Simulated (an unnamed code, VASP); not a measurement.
# LiCl: VASP beside the unnamed code

INCAR

```
SYSTEM = LiCl
PREC = Accurate ; ENCUT = 600
EDIFF = 1E-6 ; ISMEAR = 0
SIGMA = 0.02 ; LREAL = .False.
LASPH = .True. ; NELM = 60
ALGO = Normal ; ISIF = 3
LWAVE = .False. ; LCHARG = .False.
GGA = PE ; IBRION = 2
NSW = 100 ; EDIFFG = -0.01
```

Contents of KPOINTS:

```
Automatic mesh
0
Gamma
  8 8 8
  0 0 0
```

File POSCAR:

```
LiCl
1.0
    0.0000000000      2.5733568024      2.5733568024
    2.5733568024      0.0000000000      2.5733568024
    2.5733568024      2.5733568024      0.0000000000
Li Cl
1 1
Direct
    0.0000000000      0.0000000000      0.0000000000
    0.5000000000      0.5000000000      0.5000000000
```

Input for the unnamed code:

```yaml
crystal:
  lattice:
    - [0.0, 2.5733568024, 2.5733568024]
    - [2.5733568024, 0.0, 2.5733568024]
    - [2.5733568024, 2.5733568024, 0.0]
  atoms:
    - { symbol: Li, position: [0.0, 0.0, 0.0] }
    - { symbol: Cl, position: [0.5, 0.5, 0.5] }
basis:
  ecutwfc: 420
kpoints:
  mp_grid: { grid: [8, 8, 8] }
hamiltonian:
  xc: pbe
scf:
  occupations: { method: gaussian, width: 0.02 }
output:
  forces: true
  stress: true
  eigenvalues: true
  write_density: true
  write_potential: true
  elf: true
  volumetric_format: npy
relax:
  adjacent_minimum: "off"
  f_tol: 0.01
  max_steps: 80
  cell: { stress_tol: 0.05 }
```

Alike in both runs: task relaxation of cell and atoms; functional PBE; k mesh 8 × 8 × 8; occupations gaussian, width 0.02 eV; no spin polarisation.

|  | VASP | unnamed code |
| --- | --- | --- |
| version | VASP 6.6.1 | unnamed code |
| potentials or method | VASP PAW PBE potentials, release 64 (Li_sv, Cl) | scalar-relativistic, plane waves, PAW |
| plane-wave cutoff (eV) | 600 | 420 |
| valence electrons in the cell | 10 | 10 |

VASP gave:

```
gap on the k mesh at the Fermi level, each at its own relaxed structure (eV)  : 6.28
relaxed volume (Å³/atom)                                                      : 17.04
relaxed length of the cell vector where the two differ most in proportion (Å) : 3.639
```

Q: Estimate the unnamed code's values.

A: gap on the k mesh at the Fermi level, each at its own relaxed structure (eV): 6.26; relaxed volume (Å³/atom): 17.07; relaxed length of the cell vector where the two differ most in proportion (Å): 3.641.

Noted on VASP's run: the cutoff is under 1.25 times that of the potentials, so the pressure is a little rough; the relaxation stopped at its first step, so nothing moved.

How long it took:

- unnamed code: 2.4 s of wall time on 1 thread of an Arm Neoverse V1, started by `dft run input.yaml --threads 1 --pin off --max-ram 2560MiB --backend cpu --events-out ev --progress --plain --runs-dir out`.

Each time is that of a single run on a host shared with other jobs, which can slow it. The unnamed code's time covers its whole relaxation, of 3 steps. The unnamed code was a development build.
